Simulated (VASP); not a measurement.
# Se (Fd-3m) in VASP: single point with PBE

Aim: the single point of Se with PBE.

Everything below comes from runs of VASP 6.6.1. Logs are shortened: lines on timing, memory, paths and dates and some standing lists are left out, and cuts for length are marked.

### Step 1. The cell of the first run

Symmetry: Fd-3m, No. 227, cubic system. The conventional cell has a = 5.246 Å, b = 5.246 Å, c = 5.246 Å, α = 90.00°, β = 90.00°, γ = 90.00°. Se (site symmetry -43m) has 4 Se at 2.27 Å within 3.0 Å.

This isn't the form of Se at room conditions, which is trigonal, of chains.

### Step 2. Single point, PBE

INCAR reads:

```
SYSTEM = Se
  ALGO = Normal
  EDIFF = 1E-7
  ENCUT = 520
  GGA = PE
  ISIF = 2
  ISMEAR = -1
  LASPH = .TRUE.
  LCHARG = .TRUE.
  LELF = .TRUE.
  LREAL = .FALSE.
  LVHAR = .TRUE.
  LWAVE = .FALSE.
  NBANDS = 13
  NELM = 100
  PREC = Accurate
  SIGMA = 0.05
```

KPOINTS reads:

```
k-points
0
G
  13 13 13
  0 0 0
```

POSCAR reads:

```
Se
1.0
    0.0000000000      2.6230323185      2.6230323185
    2.6230323185      0.0000000000      2.6230323185
    2.6230323185      2.6230323185      0.0000000000
Se
2
Direct
   -0.1250000000     -0.1250000000     -0.1250000000
    0.1250000000      0.1250000000      0.1250000000
```

Potentials or basis: VASP PAW PBE potentials, release 64 (Se).

Launch:

```bash
$ cat potpaw_PBE.64/Se/POTCAR > POTCAR
$ mpirun -np 1 vasp_std > vasp.out
```

OUTCAR:

```text
SYSTEM = Se
   EDIFF = 1E-7
   ENCUT = 520
   GGA = PE
   ISIF = 2
   ISMEAR = -1
   LASPH = .TRUE.
   LREAL = .FALSE.
   NELM = 100
   PREC = Accurate

 ion  position               nearest neighbor table
   1  0.875  0.875  0.875-   2 2.27   2 2.27   2 2.27   2 2.27
   2  0.125  0.125  0.125-   1 2.27   1 2.27   1 2.27   1 2.27

  LATTYP: Found a face centered cubic cell.
 ALAT       =     5.2460646370

  Lattice vectors:

 A1 = (   0.0000000000,   2.6230323185,   2.6230323185)
 A2 = (   2.6230323185,   0.0000000000,   2.6230323185)
 A3 = (   2.6230323185,   2.6230323185,   0.0000000000)

Analysis of symmetry for initial positions (statically):
=====================================================================
 Subroutine PRICEL returns:
 Original cell was already a primitive cell.

 Routine SETGRP: Setting up the symmetry group for a
 face centered cubic supercell.

 Subroutine GETGRP returns: Found 48 space group operations
 (whereof 12 operations were pure point group operations)
 out of a pool of 48 trial point group operations.

The static configuration has the point symmetry D_3d.
 The point group associated with its full space group is O_h .

Analysis of symmetry for dynamics (positions and initial velocities):
=====================================================================
 Subroutine PRICEL returns:
 Original cell was already a primitive cell.

 Routine SETGRP: Setting up the symmetry group for a
 face centered cubic supercell.

 Subroutine GETGRP returns: Found 48 space group operations
 (whereof 12 operations were pure point group operations)
 out of a pool of 48 trial point group operations.

The dynamic configuration has the point symmetry D_3d.
 The point group associated with its full space group is O_h .

 Subroutine INISYM returns: Found 48 space group operations
 (whereof 12 operations are pure point group operations),
 and found     1 'primitive' translations

----------------------------------------------------------------------------------------

                                     Primitive cell

  volume of cell :      36.0945

  direct lattice vectors                    reciprocal lattice vectors
     0.000000000  2.623032318  2.623032318    -0.190619077  0.190619077  0.190619077
     2.623032318  0.000000000  2.623032318     0.190619077 -0.190619077  0.190619077
     2.623032318  2.623032318  0.000000000     0.190619077  0.190619077 -0.190619077

  length of vectors
     3.709527879  3.709527879  3.709527879     0.330161927  0.330161927  0.330161927

  position of ions in fractional coordinates (direct lattice)
     0.875000000  0.875000000  0.875000000
     0.125000000  0.125000000  0.125000000

  ion indices of the primitive-cell ions
   primitive index   ion index
                 1           1
                 2           2

----------------------------------------------------------------------------------------

 KPOINTS: k-points

Automatic generation of k-mesh.
 Grid dimensions read from file:
 generate k-points for:   13   13   13

 Generating k-lattice:

  Cartesian coordinates                     Fractional coordinates (reciprocal lattice)
    -0.014663006  0.014663006  0.014663006     0.076923077  0.000000000  0.000000000
     0.014663006 -0.014663006  0.014663006     0.000000000  0.076923077  0.000000000
     0.014663006  0.014663006 -0.014663006     0.000000000  0.000000000  0.076923077

  Length of vectors
     0.025397071  0.025397071  0.025397071

  Shift w.r.t. Gamma in fractional coordinates (k-lattice)
     0.000000000  0.000000000  0.000000000

 Subroutine IBZKPT returns following result:
 ===========================================

 Found     84 irreducible k-points:

 Following reciprocal coordinates:
            Coordinates               Weight
  0.000000  0.000000  0.000000      1.000000
  0.076923  0.000000  0.000000      8.000000
  0.153846  0.000000  0.000000      8.000000
  0.230769  0.000000  0.000000      8.000000
  0.307692  0.000000  0.000000      8.000000
  0.384615  0.000000  0.000000      8.000000
[... 16 lines left out ...]
  0.384615  0.153846  0.000000     24.000000
  0.461538  0.153846  0.000000     24.000000
 [... further k-points ...]
   k-points           NKPTS =     84   k-points in BZ     NKDIM =     84   number of bands    NBANDS=     13
   number of dos      NEDOS =    301   number of ions     NIONS =      2
   total plane-waves  NPLWV =  21952
   dimension x,y,z NGX =    28 NGY =   28 NGZ =   28
   dimension x,y,z NGXF=    56 NGYF=   56 NGZF=   56
   ions per type =               2
   NGX,Y,Z   is equivalent  to a cutoff of  12.55, 12.55, 12.55 a.u.
   NGXF,Y,Z  is equivalent  to a cutoff of  25.10, 25.10, 25.10 a.u.
 SYSTEM =  Se
   PREC   = accura    normal or accurate (medium, high low for compatibility)
   ISTART =      0    job   : 0-new  1-cont  2-samecut
   ICHARG =      2    charge: 1-file 2-atom 10-const
   ISPIN  =      1    spin polarized calculation?
   LNONCOLLINEAR =      F non collinear calculations
   LSORBIT =      F    spin-orbit coupling
   LASPH  =      T    aspherical Exc in radial PAW
   ENCUT  =  520.0 eV  38.22 Ry    6.18 a.u.   6.90  6.90  6.90*2*pi/ulx,y,z
   NELM   =    100;   NELMIN=  2; NELMDL= -5     # of ELM steps
   EDIFF  = 0.1E-06   stopping-criterion for ELM
   LREAL  =      F    real-space projection
   EDIFFG = 0.1E-05   stopping-criterion for IOM
   NSW    =      0    number of steps for IOM
   IBRION =     -1    ionic relax: 0-MD 1-quasi-New 2-CG
   NFREE  =      0    steps in history (QN), initial steepest desc. (CG)
   ISIF   =      2    stress and relaxation
   ISYM   =      2    0-nonsym 1-usesym 2-fastsym
   POTIM  = 0.5000    time-step for ionic-motion
   TEBEG  =    0.0;   TEEND  =   0.0 temperature during run
   PSTRESS=    0.0 pullay stress
   NELECT =      12.0000    total number of electrons
   NUPDOWN=      -1.0000    fix difference up-down
   EMIN   =  10.00;   EMAX   =-10.00  energy-range for DOS
   EFERMI =   0.00;   METHOD = LEGACY
   ISMEAR =    -1;   SIGMA  =   0.05  broadening in eV -4-tet -1-fermi 0-gaus
   EFERMI_NEDOS =   21; number of points for ismear=-14 and -15
   IALGO  =     38    algorithm
   IMIX   =      4    mixing-type and parameters
     AMIX     =   0.40;   BMIX     =  1.00
     AMIX_MAG =   1.60;   BMIX_MAG =  1.00
  volume/ion in A,a.u.               =      18.05       121.79
  Fermi-wavevector in a.u.,A,eV,Ry     =   1.134109  2.143156 17.499869  1.286204
  Thomas-Fermi vector in A             =   2.270813
   LORBIT       =      0    0 simple, 1 ext, 2 COOP (PROOUT), +10 PAW based schemes
   GGA     = PE    functional components
   LHFCALC =     F    Hartree Fock is set to
   AEXX    =    0.0000 exact exchange contribution
   IVDW    =     0    specifies the selected vdW correction
   LEPSILON=     F    determine dielectric tensor
   LRPA    =     F    only Hartree local field effects (RPA)
 non-spin polarized calculation
  energy-cutoff  :      520.00
  volume of cell :       36.09
 maximum number of plane-waves:       984
   NGX = 13   NGY = 13   NGZ = 13

 number of electron      12.0000000 magnetization

 Free energy of the ion-electron system (eV)
  ---------------------------------------------------
  ext. energy  EPLUGINS =         0.00000000
  ---------------------------------------------------
  free energy    TOTEN  =        -2.40828249 eV

  energy without entropy =       -2.39963965  energy(sigma->0) =       -2.40396107

 E-fermi :   8.0254     XC(G=0): -10.7375

 val. band max:        7.9636700776   @ k =  -0.3846   0.0769   0.0000
 cond. band min:       8.0482194727   @ k =  -0.3846   0.1538   0.0000
 fundamental gap:      0.0845493951
 Fermi energy:         8.0254078835

 k-point     1 :       0.0000    0.0000    0.0000
  band No.  band energies     occupation
      1     -12.1440      2.00000
      2       0.6247      2.00000
      3       2.4831      2.00000
      4       2.4831      2.00000
      5       2.4831      2.00000
      6       6.2794      2.00000
      7       6.2794      2.00000
      8       6.2794      2.00000
      9      12.4397      0.00000
     10      15.0922      0.00000
     11      15.0922      0.00000
     12      17.8494      0.00000
     13      17.8494      0.00000

 k-point     2 :       0.0769    0.0000    0.0000
  band No.  band energies     occupation
      1     -12.0683      2.00000
      2      -0.1769      2.00000
      3       2.3682      2.00000
      4       2.3682      2.00000
      5       2.9649      2.00000
      6       6.4494      2.00000
      7       6.4494      2.00000
      8       6.4989      2.00000
      9      12.7794      0.00000
     10      14.7687      0.00000
     11      14.7687      0.00000
     12      17.5313      0.00000
     13      18.4660      0.00000

 k-point     3 :       0.1538    0.0000    0.0000
  band No.  band energies     occupation
      1     -11.8448      2.00000
      2      -1.5615      2.00000
      3       2.0927      2.00000
      4       2.0927      2.00000
      5       3.3420      2.00000
      6       6.8623      2.00000
      7       6.8623      2.00000
      8       7.2936      2.00000
      9      13.6085      0.00000
     10      14.2981      0.00000
     11      14.2981      0.00000
     12      17.0332      0.00000
     13      19.8340      0.00000

 k-point     4 :       0.2308    0.0000    0.0000
  band No.  band energies     occupation
      1     -11.4857      2.00000
      2      -2.9825      2.00000
      3       1.7749      2.00000
      4       1.7749      2.00000
      5       3.3053      2.00000
      6       7.3230      2.00000
      7       7.3230      2.00000
      8       8.5976      0.00002
      9      14.1420      0.00000
     10      14.1420      0.00000
     11      14.2979      0.00000
     12      17.1260      0.00000
     13      21.5030      0.00000

 k-point     5 :       0.3077    0.0000    0.0000
  band No.  band energies     occupation
      1     -11.0205      2.00000
      2      -4.2932      2.00000
      3       1.4945      2.00000
      4       1.4945      2.00000
      5       3.1195      2.00000
      6       7.6692      1.99839
      7       7.6692      1.99839
      8      10.1359      0.00000
      9      14.3524      0.00000
     10      14.4816      0.00000
     11      14.4816      0.00000
     12      17.9615      0.00000
     13      22.2484      0.00000
[... 257 lines left out ...]
 k-point    22 :       0.3077    0.1538    0.0000
  band No.  band energies     occupation
      1     -11.0707      2.00000
      2      -3.8972      2.00000
      3       0.6697      2.00000
      4       0.9227      2.00000
      5       4.9844      2.00000
      6       6.2540      2.00000
      7       8.8134      0.00000
      8       9.2207      0.00000
      9      12.9692      0.00000
     10      15.5415      0.00000
     11      15.8328      0.00000
     12      18.4895      0.00000
     13      20.9766      0.00000

 k-point    23 :       0.3846    0.1538    0.0000
  band No.  band energies     occupation
      1     -10.5800      2.00000
      2      -4.9853      2.00000
      3       0.2224      2.00000
      4       0.7666      2.00000
      5       4.7959      2.00000
      6       6.9945      2.00000
      7       9.0085      0.00000
      8       9.8252      0.00000
      9      14.0712      0.00000
     10      15.5554      0.00000
     11      16.4499      0.00000
     12      18.5145      0.00000
     13      20.1445      0.00000

 k-point    24 :       0.4615    0.1538    0.0000
  band No.  band energies     occupation
      1     -10.0907      2.00000
      2      -5.8721      2.00000
      3      -0.1325      2.00000
      4       0.7280      2.00000
      5       4.6357      2.00000
      6       7.5380      1.99988
      7       8.9791      0.00000
      8      10.6662      0.00000
      9      15.0638      0.00000
     10      15.5584      0.00000
     11      17.2317      0.00000
     12      17.5773      0.00000
     13      18.5654      0.00000

 [... further k-points ...]
[... 5 lines left out ...]
  --------------------------------------------------------------------------------------
  -------------------------------------------------------------------------------------
  Total       15.0372239     15.0372239     15.0372239     -0.0000000     -0.0000000      0.0000000
  in kB      667.4785722    667.4785722    667.4785722     -0.0000000     -0.0000000      0.0000000
  external PRESSURE =     667.4785722 kB  Pullay stress =       0.0000000 kB

 VOLUME and BASIS-vectors are now :
 -----------------------------------------------------------------------------
  energy-cutoff  :      520.00
  volume of cell :       36.09
      direct lattice vectors                 reciprocal lattice vectors
     0.000000000  2.623032318  2.623032318    -0.190619077  0.190619077  0.190619077
     2.623032318  0.000000000  2.623032318     0.190619077 -0.190619077  0.190619077
     2.623032318  2.623032318  0.000000000     0.190619077  0.190619077 -0.190619077

 POSITION                                       TOTAL-FORCE (eV/Angst)
 -----------------------------------------------------------------------------------
      4.59031      4.59031      4.59031         0.000000      0.000000      0.000000
      0.65576      0.65576      0.65576        -0.000000     -0.000000     -0.000000
 -----------------------------------------------------------------------------------
    total drift:                                0.000000     -0.000000     -0.000000

  FREE ENERGIE OF THE ION-ELECTRON SYSTEM (eV)
  ---------------------------------------------------
  free  energy   TOTEN  =        -2.4082824920 eV

  energy  without entropy=       -2.3996396498  energy(sigma->0) =       -2.40396107
```

Wall time 23 s (1 thread of Intel Xeon 8481C, shared host); peak memory 0.17 GiB.

What came out:

| Property | Result |
| --- | --- |
| Free energy | -2.4083 eV |
| Pressure | 66.7 GPa |
| Band gap on the k mesh | zero (bands 6 and 7 overlap by 3.29 eV) |

Caveat: the cell stands under pressure.

The gap in the log of VASP goes by the Fermi energy; the results here count the filled bands.